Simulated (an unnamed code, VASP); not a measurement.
**LuH3 in VASP and in the unnamed code**

```
Lu H
1.0
    -1.67408    1.67408    2.78220
     1.67408   -1.67408    2.78220
     1.67408    1.67408   -2.78220
Lu H
1 3
Direct
  0.00000 0.00000 0.00000
  0.75000 0.25000 0.50000
  0.24101 0.74101 0.50000
  0.50000 0.50000 0.00000
```

Alike in both runs: task single point; functional PBEsol; dispersion D3(BJ); k mesh 11 × 11 × 11; occupations fermi-dirac, width 0.15 eV; no spin polarisation.

|  | VASP | unnamed code |
| --- | --- | --- |
| version | VASP 6.6.1 | unnamed code |
| potentials or method | VASP PAW PBE potentials, release 64 (Lu, H), cutoff 520 eV | plane waves, PAW |
| valence electrons in the cell | 28 | 28 |

```csv
,VASP,unnamed code,unnamed code less VASP
rms of the force components (eV/Å),0.060,0.059,-0.0009
```

VASP's potentials were made for PBE, not for PBEsol. Atom by atom the forces differ by 0.001 eV/Å (rms over components).

Spin-orbit coupling is off throughout.
